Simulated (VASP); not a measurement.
# Cu (P1) in VASP: vibrations by perturbation theory with PBE

Aim: the vibrations by perturbation theory of Cu with PBE.

All numbers are computed with VASP 6.6.1; they aren't measurements. Logs are shortened: lines on timing, memory, paths and dates and some standing lists are left out, and cuts for length are marked.

## 1. The cell of the first run

The typed cell holds 8 atoms: a = 7.260 Å, b = 3.630 Å, c = 3.630 Å, α = 90.00°, β = 90.00°, γ = 90.00°.

## 2. Vibrations by perturbation theory, PBE

File INCAR:

```
  ALGO = Normal
  EDIFF = 1E-8
  ENCUT = 520
  GGA = PE
  IBRION = 8
  ISIF = 2
  ISMEAR = -1
  KPAR = 4
  LASPH = T
  LCHARG = F
  LREAL = F
  LWAVE = F
  NELM = 80
  NSW = 1
  PREC = Accurate
  SIGMA = 0.1
```

File KPOINTS:

```
k-points
0
Gamma
  2 4 4
```

File POSCAR:

```
Cu
1.0
    7.2600000000      0.0000000000      0.0000000000
    0.0000000000      3.6300000000      0.0000000000
    0.0000000000      0.0000000000      3.6300000000
Cu
8
Direct
    0.0014551320     -0.0068564632      0.0032803754
    0.0039263928      0.4813521578      0.5018610799
    0.2483841084     -0.0141111164      0.4954961230
    0.2560488812      0.4981997300      0.0138919566
    0.4898034992      0.0147006588     -0.0130448196
    0.5009396933      0.5156848074      0.4916773565
    0.7629463352     -0.0199283854      0.4977515523
    0.7460942797      0.5144282963      0.0023862700
```

Potentials or basis: VASP PAW PBE potentials, release 64 (Cu).

The run is started by

```
> cat potpaw_PBE.64/Cu/POTCAR > POTCAR
> mpirun -np 4 vasp_std > vasp.out
```

OUTCAR:

```text
EDIFF = 1E-8
   ENCUT = 520
   GGA = PE
   IBRION = 8
   ISIF = 2
   ISMEAR = -1
   LASPH = T
   LREAL = F
   NELM = 80
   NSW = 1
   PREC = Accurate

 ion  position               nearest neighbor table
   1  0.001  0.993  0.003-   7 2.49   7 2.52   3 2.53   2 2.53   2 2.54   8 2.54   3 2.57   4 2.58
                             2 2.59   2 2.60   4 2.60   8 2.65
   2  0.004  0.481  0.502-   7 2.52   7 2.52   3 2.53   1 2.53   1 2.54   4 2.55   3 2.55   1 2.59
                             1 2.60   8 2.61   4 2.61   8 2.61
   3  0.248  0.986  0.495-   4 2.49   5 2.50   6 2.51   2 2.53   1 2.53   5 2.55   2 2.55   4 2.55
                             1 2.57   4 2.58   4 2.65   6 2.66
   4  0.256  0.498  0.014-   5 2.44   6 2.48   3 2.49   5 2.53   2 2.55   3 2.55   1 2.58   3 2.58
                             6 2.60   1 2.60   2 2.61   3 2.65
   5  0.490  0.015  0.987-   4 2.44   3 2.50   4 2.53   3 2.55   6 2.55   6 2.56   6 2.58   6 2.58
                             8 2.60   8 2.60   7 2.66   7 2.72
   6  0.501  0.516  0.492-   4 2.48   3 2.51   8 2.51   7 2.54   5 2.55   5 2.56   8 2.57   5 2.58
                             5 2.58   4 2.60   3 2.66   7 2.72
   7  0.763  0.980  0.498-   8 2.47   1 2.49   8 2.50   2 2.52   1 2.52   2 2.52   6 2.54   8 2.65
                             5 2.66   8 2.67   5 2.72   6 2.72
   8  0.746  0.514  0.002-   7 2.47   7 2.50   6 2.51   1 2.54   6 2.57   5 2.60   5 2.60   2 2.61
                             2 2.61   7 2.65   1 2.65   7 2.67

  LATTYP: Found a simple tetragonal cell.
 ALAT       =     3.6300000000
 C/A-ratio  =     2.0000000000

  Lattice vectors:

 A1 = (   0.0000000000,   3.6300000000,   0.0000000000)
 A2 = (   0.0000000000,   0.0000000000,   3.6300000000)
 A3 = (   7.2600000000,   0.0000000000,   0.0000000000)

Analysis of symmetry for initial positions (statically):
=====================================================================
 Subroutine PRICEL returns:
 Original cell was already a primitive cell.

 Routine SETGRP: Setting up the symmetry group for a
 simple tetragonal supercell.

 Subroutine GETGRP returns: Found  1 space group operations
[... 1346 lines left out ...]
 INTERNAL STRAIN TENSOR FOR ION    8 for displacements in x,y,z  (eV/Angst):
          X           Y           Z          XY          YZ          ZX
  --------------------------------------------------------------------------------
  x    -0.50216     0.44944    -0.81203     0.33984     0.06749     0.43116
  y     0.97363     2.00248     3.13386     0.68657     0.19907     0.02280
  z     0.52049     0.49763     0.32880     0.08374     2.60342    -0.76086

 SECOND DERIVATIVES (NOT SYMMETRIZED)
 ------------------------------------
               1X          1Y          1Z          2X          2Y          2Z          3X          3Y          3Z          4X          4Y          4Z          5X          5Y          5Z          6X          6Y          6Z          7X          7Y          7Z          8X          8Y          8Z
  1X    -9.641653   -0.370866    0.003285    0.673659    0.030716   -0.005920    1.874282    0.005485    0.200412    1.571254   -0.105462   -0.021009    0.664520   -0.002790   -0.010703    1.012128    0.012374    0.002900    2.231772   -0.023001   -0.165478    1.614038    0.453544   -0.003487
  1Y    -0.387700   -6.260057    0.004061   -0.001492    3.262384    0.008337   -0.010047    0.010939   -0.002920   -0.110614    1.481700   -0.001792   -0.003061   -0.052725   -0.001636    0.001516    0.141726   -0.002491    0.047205   -0.049557   -0.004295    0.464194    1.465590    0.000735
  1Z    -0.018861    0.004610   -7.679496   -0.007795    0.007960    3.294431    0.208571   -0.001637    1.863655    0.027751   -0.000088    0.046309   -0.007686   -0.005304   -0.054607   -0.003191   -0.002414    0.144756   -0.192140   -0.007759    2.356874   -0.006648    0.004632    0.028079
  2X    -0.134125    0.000006   -0.004223   -7.718610    0.174813    0.294450    1.989231   -0.115674   -0.011909    1.714590    0.035000   -0.299759    0.310812   -0.000526    0.000360    0.216637   -0.002718    0.000246    2.141854   -0.060475    0.001021    1.479610   -0.030427    0.019813
  2Y     0.021516    3.258327    0.007540    0.178176   -7.584086    0.005219   -0.134739    1.986862    0.002184    0.026136    0.029090   -0.009631    0.005304    0.135767   -0.001320   -0.001168   -0.055746   -0.005283   -0.047799    2.192369   -0.000601   -0.047426    0.037417    0.001893
  2Z     0.002907    0.008687    3.288994    0.308685    0.003995   -6.245206   -0.023696    0.001643   -0.001117   -0.298626   -0.010632    1.592645   -0.002855   -0.000163    0.140802   -0.009750   -0.002243   -0.059833    0.015632   -0.000089   -0.031049    0.007703   -0.001198    1.314762
  3X     2.030298    0.001239    0.221665    2.107624   -0.124868   -0.041760   -7.975611    0.672529   -0.365319   -0.451870   -0.012727   -0.043622    2.214055    0.118010    0.254964    1.966690   -0.705643    0.006197    0.050946    0.033073   -0.013534    0.057868    0.018387   -0.018591
  3Y    -0.008934    0.009786   -0.001684   -0.120784    1.991641    0.001448    0.756975   -7.053857   -0.158266   -0.017523    3.377142    0.142275    0.095562   -0.036500    0.014977   -0.694529    1.618754    0.007092   -0.003505   -0.047964   -0.004938   -0.007262    0.140997   -0.000905
  3Z     0.215958   -0.002351    1.863669   -0.013458    0.003124   -0.000509   -0.392584   -0.159651   -7.440381   -0.036339    0.140985    3.335294    0.250021    0.019478    2.155777   -0.023587    0.005778   -0.005135    0.002753   -0.001167   -0.049182   -0.002763   -0.006196    0.140467
  4X     1.531952   -0.112972    0.026497    1.628815    0.022098   -0.294637   -0.218854   -0.022522   -0.031256   -7.653386    0.658777   -0.198349    2.395068   -0.604104   -0.117538    1.973958    0.050726    0.623895    0.231852    0.007557   -0.010548    0.110595    0.000439    0.001935
  4Y    -0.109272    1.479451    0.001075    0.038514    0.031207   -0.009951   -0.029147    3.374176    0.142452    0.658612   -7.626572   -0.195445   -0.598321    2.687636    0.037308    0.056846   -0.032391    0.029247   -0.010948    0.139292   -0.001947   -0.006284   -0.052798   -0.002740
  4Z     0.001263   -0.001554    0.043214   -0.298575   -0.009094    1.596445   -0.032020    0.145753    3.336823   -0.191702   -0.197751   -6.964963   -0.113102    0.035912   -0.093570    0.630952    0.027648    1.990126   -0.001202   -0.002202    0.139678    0.004385    0.001287   -0.047754
  5X     0.107559   -0.005637   -0.001247    0.222697    0.001327    0.001454    2.025908    0.087738    0.252510    2.401031   -0.598378   -0.106940   -6.965885    0.560236   -0.022530   -0.169993   -0.024398   -0.010452    0.927980    0.010950   -0.134478    1.450703   -0.031837    0.021682
  5Y    -0.000115   -0.048182   -0.007564   -0.002678    0.141530   -0.002062    0.081969   -0.034967    0.016673   -0.603275    2.692883    0.033219    0.558406   -7.450647   -0.041964    0.000003    3.223128   -0.005463   -0.026319    0.089524    0.010632   -0.007991    1.386731   -0.003471
  5Z     0.004031   -0.004156   -0.058294   -0.000290   -0.003894    0.141775    0.251386    0.013149    2.154906   -0.121823    0.034216   -0.097631   -0.017127   -0.042601   -6.230772    0.001259   -0.003796    3.218230   -0.139316    0.008439    0.804188    0.021880   -0.001357    0.067598
  6X     0.223522    0.000433   -0.005066    0.119043    0.008677    0.002106    1.749790   -0.699459   -0.020899    1.978727    0.068047    0.633866   -0.181307    0.014898    0.001859   -7.188257   -0.032598   -0.326160    1.423065    0.673665    0.010898    1.875417   -0.033663   -0.296605
  6Y     0.001848    0.148259   -0.000939   -0.002501   -0.045730   -0.000521   -0.701261    1.626619    0.007985    0.052584   -0.027106    0.027545   -0.015670    3.223404   -0.000050   -0.023862   -6.162507   -0.049471    0.676408    1.217000    0.011071    0.012455    0.020062    0.004380
  6Z    -0.004028    0.000457    0.144022    0.002929   -0.003625   -0.055954    0.005013    0.008379   -0.005392    0.634861    0.029818    1.992519   -0.016461   -0.001056    3.220996   -0.323632   -0.049911   -7.292832    0.001297    0.013965    0.062876   -0.299980    0.001972    1.933765
  7X     2.778823    0.039789   -0.201981    2.755287   -0.041916    0.047545   -0.634029    0.006463    0.055894   -0.827455   -0.046513    0.030243    1.810491   -0.163893   -0.171007    2.235197    0.803898    0.039719   -6.495750   -0.696117    0.162834   -1.622564    0.098288    0.036752
  7Y     0.017985   -0.051979   -0.005480   -0.058653    2.194312    0.000861    0.001507   -0.047068   -0.000037    0.010018    0.137154   -0.001663    0.018358    0.084717    0.011071    0.669287    1.210132    0.013869   -0.783492   -6.824315   -0.115759    0.124989    3.297047    0.097137
  7Z    -0.178980   -0.003195    2.352800    0.013485    0.000338   -0.029649   -0.003505   -0.001350   -0.052474    0.000115   -0.002906    0.137752   -0.133509    0.013903    0.805004    0.020718    0.011256    0.058907    0.260948   -0.116901   -6.827754    0.020728    0.098855    3.555414
  8X     1.568341    0.467377   -0.003374    1.394029   -0.054098    0.016274    0.230225   -0.009412    0.004088    0.112411   -0.008895    0.007988    1.448051   -0.010271    0.026387    1.874324    0.008569   -0.303839   -0.230510    0.115729    0.018662   -6.396871   -0.509000    0.233814
  8Y     0.471676    1.470425    0.005178   -0.035473    0.042583   -0.001656    0.011018    0.140209   -0.004059    0.002289   -0.046777   -0.002979   -0.030924    1.387479    0.000743   -0.033888    0.015790    0.001656    0.128308    3.299931    0.097116   -0.513006   -6.309641   -0.096000
  8Z     0.012444    0.001380    0.025355    0.016593    0.002083    1.315013   -0.000337   -0.001788    0.140199    0.000218   -0.002854   -0.051732    0.022889   -0.000963    0.066980   -0.301584    0.002464    1.932670    0.015797    0.096467    3.555126    0.233981   -0.096788   -6.983611

 Eigenvectors and eigenvalues of the dynamical matrix
 ----------------------------------------------------

   1 f  =    7.680202 THz    48.256134 2PiTHz  256.183974 cm-1    31.762750 meV
             X         Y         Z           dx          dy          dz
      0.010564  3.605111  0.011908     0.414190    0.020931    0.028472
      0.028506  1.747308  1.821756     0.330037   -0.017552   -0.036030
      1.803269  3.578777  1.798651    -0.393816    0.025022   -0.048984
      1.858915  1.808465  0.050428    -0.373188    0.072909    0.005419
      3.555973  0.053363  3.582647     0.304736   -0.089760    0.003002
      3.636822  1.871936  1.784789     0.302784    0.038155    0.025835
      5.538990  3.557660  1.806838    -0.380010   -0.051795    0.005629
      5.416644  1.867375  0.008662    -0.267997    0.001853    0.016038
[... 243 lines left out ...]
  24 f/i=    0.424350 THz     2.666267 2PiTHz   14.154776 cm-1     1.754968 meV
             X         Y         Z           dx          dy          dz
      0.010564  3.605111  0.011908    -0.321055    0.002984    0.002038
      0.028506  1.747308  1.821756    -0.370646    0.002561   -0.000141
      1.803269  3.578777  1.798651    -0.338469    0.009806   -0.001665
      1.858915  1.808465  0.050428    -0.336234    0.007959   -0.001912
      3.555973  0.053363  3.582647    -0.378804    0.000328    0.004753
      3.636822  1.871936  1.784789    -0.384041   -0.004209    0.004270
      5.538990  3.557660  1.806838    -0.373086   -0.001124    0.007485
      5.416644  1.867375  0.008662    -0.318436    0.000905    0.007322

--------------------------------------------------------------------------------------------------------

 ELASTIC MODULI CONTR FROM IONIC RELAXATION (kBar)
 Direction    XX          YY          ZZ          XY          YZ          ZX
 --------------------------------------------------------------------------------
 XX         -81.0292    -43.4527    -40.3089     23.2568    -16.4334     -8.0240
 YY         -43.4527    -60.0257    -49.9887     15.2915    -17.8954     -3.5973
 ZZ         -40.3089    -49.9887    -91.2835     -1.8775    -15.4810     -6.6360
 XY          23.2568     15.2915     -1.8775    -36.1621     -1.7634      7.7861
 YZ         -16.4334    -17.8954    -15.4810     -1.7634    -31.5645      6.7768
 ZX          -8.0240     -3.5973     -6.6360      7.7861      6.7768    -25.4330
 --------------------------------------------------------------------------------
```

It took 43 min on 4 MPI ranks of Oxide Virtual Turin-like, shared host; peak memory 0.33 GiB.

What came out:

| Quantity | Value |
| --- | --- |
| Highest phonon frequency at Γ | 256 cm⁻¹ |

Phonon frequencies in cm⁻¹ (negative: imaginary):
| q point | frequencies |
| --- | --- |
| (0.000, 0.000, 0.000) | -14 0 0 115 117 127 130 149 161 167 169 171 174 176 184 190 201 206 207 215 219 246 247 256 |

Caveat: the k points lie up to 0.43 Å⁻¹ apart; the cell stands under pressure or tension, which shifts response properties; some modes are imaginary.
